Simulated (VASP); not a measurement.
Set up this calculation in VASP 6.6.1, as the native input.

```yaml
Task: single point
Functional: r2SCAN
Potentials_or_basis: VASP PAW PBE potentials, release 64 (Ru_pv, Cl, Br)
Cutoff: 520 eV
k_mesh: 12 × 12 × 1
Occupations: fermi-dirac, width 0.02 eV
Spin: no spin polarisation
Dipole_correction: yes
Further_INCAR_settings: ALGO = Normal; EDIFF = 1e-06; NBANDS = 21
```

The system is RuBrCl, a slab with vacuum.

```
Ru Cl Br
1.0
     3.52440    0.00000    0.00000
    -1.76220    3.05222    0.00000
     0.00000    0.00000   30.41436
Ru Cl Br
1 1 1
Cartesian
  0.0000 2.0348 8.8229
  1.7622 1.0174 10.6261
  1.7622 1.0174 7.5511
```

The input as run:

POSCAR

```
RuBrCl
1.0
    3.5244030017      0.0000000000      0.0000000000
   -1.7622015008      3.0522225326      0.0000000000
    0.0000000000      0.0000000000     30.4143633616
Ru Cl Br
1 1 1
Direct
    0.3333333333      0.6666666667      0.2900895916
    0.6666666667      0.3333333333      0.3493763187
    0.6666666667      0.3333333333      0.2482725467
```

INCAR.step1

```
SYSTEM = RuBrCl
ALGO = Normal
DIPOL = 0.5 0.5 0.296
EDIFF = 1E-4
ENCUT = 520
GGA = PE
IDIPOL = 3
ISMEAR = -1
LASPH = .TRUE.
LCHARG = .FALSE.
LDIPOL = .TRUE.
LREAL = .FALSE.
LWAVE = .TRUE.
NBANDS = 21
NELM = 80
PREC = Accurate
SIGMA = 0.02
```

INCAR.step2

```
SYSTEM = RuBrCl
ALGO = Normal
DIPOL = 0.5 0.5 0.296
EDIFF = 1E-6
ENCUT = 520
IDIPOL = 3
ISIF = 2
ISMEAR = -1
ISTART = 1
LASPH = .TRUE.
LCHARG = .FALSE.
LDIPOL = .TRUE.
LMIXTAU = .TRUE.
LREAL = .FALSE.
LWAVE = .FALSE.
METAGGA = R2SCAN
NBANDS = 21
NELM = 80
PREC = Accurate
SIGMA = 0.02
```

KPOINTS

```
k-points
0
G
  12 12 1
  0 0 0
```

Potentials or basis: VASP PAW PBE potentials, release 64 (Ru_pv, Cl, Br).

Launch:

```bash
$ cat potpaw_PBE.64/Ru_pv/POTCAR potpaw_PBE.64/Cl/POTCAR potpaw_PBE.64/Br/POTCAR > POTCAR
$ cp INCAR.step1 INCAR
$ mpirun -np 1 vasp_std > vasp.out
$ cp INCAR.step2 INCAR
$ mpirun -np 1 vasp_std > vasp.out
```

Results of the run:

The largest force is 0.028 eV/Å and the band gap on the k mesh is 0.62 eV (least direct gap 0.88 eV).

Caveat: the PAW data sets were made with another functional, which shifts forces and pressure a little.

Run time: 26 min on 1 thread of Oxide Virtual Turin-like Processor (shared host), peak memory 0.55 GiB.
